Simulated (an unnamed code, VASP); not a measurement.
**One calculation of Bi, two programs**

The input INCAR:

```
SYSTEM = Bi
PREC     = Accurate       ! precision mode
ENCUT    = 520            ! plane-wave cutoff, eV
EDIFF    = 1E-8           ! SCF threshold, eV
ISMEAR   = -1             ! smearing method
SIGMA    = 0.03           ! smearing width, eV
LREAL    = .FALSE.        ! projectors in reciprocal space
LASPH    = .TRUE.         ! aspherical terms in the spheres
NELM     = 80             ! most SCF steps
ALGO     = Normal         ! electronic algorithm
ISIF     = 2              ! what is computed and relaxed
LWAVE    = .FALSE.        ! write WAVECAR
LCHARG   = .FALSE.        ! write CHGCAR
GGA      = PE             ! functional
LEFG     = .TRUE.       
NBANDS   = 22             ! bands
```

Contents of KPOINTS:

```
regular mesh
0
G
  11 11 11
  0 0 0
```

File POSCAR:

```
Bi
1.0
    2.2288595605      1.2868326672      4.1121600000
   -2.2288595605      1.2868326672      4.1121600000
    0.0000000000     -2.5736653344      4.1121600000
Bi
2
Direct
    0.2338900000      0.2338900000      0.2338900000
    0.7661100000      0.7661100000      0.7661100000
```

Input for the unnamed code:

```yaml
crystal:
  lattice:
    - [2.2288595605, 1.2868326672, 4.11216]
    - [-2.2288595605, 1.2868326672, 4.11216]
    - [0.0, -2.5736653344, 4.11216]
  atoms:
    - { symbol: Bi, position: [0.23389, 0.23389, 0.23389] }
    - { symbol: Bi, position: [0.76611, 0.76611, 0.76611] }
kpoints:
  mp_grid: { grid: [11, 11, 11] }
scf:
  occupations: { method: fermi_dirac, width: 0.03 }
hamiltonian:
  xc: pbe
  pseudopotentials: { kind: all_electron, datasets: crystal }
output:
  forces: true
  stress: true
  eigenvalues: true
  efg: { contact_densities: true }
```

Change from the starting cell: z stretched by +4 % at fixed volume.

Alike in both runs: task electric field gradients; functional PBE; k mesh 11 × 11 × 11; occupations fermi-dirac, width 0.03 eV; no spin polarisation.

|  | VASP | unnamed code |
| --- | --- | --- |
| version | VASP 6.6.1 | unnamed code |
| potentials or method | VASP PAW PBE potentials, release 64 (Bi_d), cutoff 520 eV | all-electron PAW with datasets made for the crystal, scalar-relativistic |

|  | VASP | unnamed code | unnamed code less VASP |
| --- | --- | --- | --- |
| pressure (GPa) | 2.0 | 2.1 | +0.07 |
| traceless stress, the component that is largest in VASP (GPa) | -0.97 | -0.98 | -0.005 |
| rms of the force components (eV/Å) | 0.059 | 0.055 | -0.0039 |
| size of Vzz on the site where it differs most (V/Å²) | 3.9 | 2.3 | -1.56 |

Atom by atom the forces differ by 0.004 eV/Å (rms over components). The unnamed code ran all-electron here, and VASP with PAW potentials.

Neither program's run includes spin-orbit coupling.
